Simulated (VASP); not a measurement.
Set up this calculation in VASP 6.6.1, as the native input.

```
Task                   : single point
Functional             : PBE
Potentials or basis    : VASP PAW PBE potentials, release 64 (Al, O)
Cutoff                 : 600 eV
k mesh                 : 6 × 6 × 2
Occupations            : gaussian, width 0.1 eV
Spin                   : collinear spin, ferromagnetic start
Starting moments       : [0.0, 0.0, 0.0, 1.0, 1.0] μB
Dipole correction      : no
Further INCAR settings : ALGO = Normal; EDIFF = 1e-06; NBANDS = 22
```

The structure of Al3O2 lies in POSCAR:

```
Al3O2
1.0
    2.9284774506      0.0000000000      0.0000000000
   -1.4642387253      2.5361358666      0.0000000000
    0.0000000000      0.0000000000      9.0630511605
Al O
3 2
Direct
    0.3333333333      0.6666666667      0.2414693872
    0.0000000000      0.0000000000      0.5000000000
    0.6666666667      0.3333333333      0.7585306128
    0.6666666667      0.3333333333      0.1650059411
    0.3333333333      0.6666666667      0.8349940589
```

The cell was generated, and may not be a known phase.

One way to write it, as run:

INCAR

```
PREC = Accurate
ENCUT = 600
EDIFF = 1E-6
ISMEAR = 0
SIGMA = 0.1
LREAL = F
LASPH = T
NELM = 200
ALGO = Normal
ISIF = 2
LWAVE = F
LCHARG = T
ISPIN = 2
MAGMOM = 0 0 0 1 1
LORBIT = 11
GGA = PE
LELF = T
LVHAR = T
NBANDS = 22
GGA_COMPAT = F
```

KPOINTS

```
Automatic mesh
0
Gamma
  6 6 2
```

Potentials or basis: VASP PAW PBE potentials, release 64 (Al, O).

The run is started by

```bash
$ cat potpaw_PBE.64/Al/POTCAR potpaw_PBE.64/O/POTCAR > POTCAR
$ mpirun -np 1 vasp_std > vasp.out
```

It gave:

The pressure is 0.2 GPa. The largest force is 0.020 eV/Å. The net moment is 0.00 μB per cell and the valence electrons inside the program's atomic spheres are Al 0.74, 0.79 (each value once); O 5.14.

Caveat: the k points lie up to 0.41 Å⁻¹ apart.

Run time: 74 s on 1 thread of Intel Xeon 8481C (shared host), peak memory 0.23 GiB.
